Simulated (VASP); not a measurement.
Input of a VASP 6.6.1 run:

Contents of INCAR:

```
ALGO = Normal
EDIFF = 1E-6
ENCUT = 600
GGA = PE
GGA_COMPAT = F
ISIF = 2
ISMEAR = 0
LASPH = T
LCHARG = T
LELF = T
LREAL = F
LVHAR = T
LWAVE = F
NBANDS = 26
NELM = 120
PREC = Accurate
SIGMA = 0.01
```

Contents of KPOINTS:

```
k-points
0
Gamma
  10 10 3
```

The input POSCAR:

```
SiC
1.0
    3.0939615128      0.0000000290      0.0000000000
   -1.5469807815      2.6794492539      0.0000000000
    0.0000000000      0.0000000000     10.1287833594
Si C
4 4
Direct
    0.6666666671      0.3333333334      0.9378448601
    0.3333333337      0.6666666671      0.4378448600
    0.0000000000      0.0000000000      0.6879001300
    0.0000000000      0.0000000000      0.1879001300
    0.6666666671      0.3333333334      0.7498071200
    0.3333333337      0.6666666671      0.2498071200
    0.0000000000      0.0000000000      0.5004468900
    0.0000000000      0.0000000000      0.0004468900
```

Potentials or basis: VASP PAW PBE potentials, release 64 (Si, C).

Run with:

```sh
$ cat potpaw_PBE.64/Si/POTCAR potpaw_PBE.64/C/POTCAR > POTCAR
$ mpirun -np 1 vasp_std > vasp.out
```

Task: Predict the band gap on the k mesh.

Result: 2.22 eV (least direct gap 3.34 eV).

Task: What does it give for the pressure?

Result: -0.2 GPa.

A k mesh can miss the band edges.

The PBE single point behind this (8 atoms in its input) took 75 s (wall time) on one MPI rank of Intel Xeon (Emerald Rapids). The host was shared with other jobs, which can slow a run.
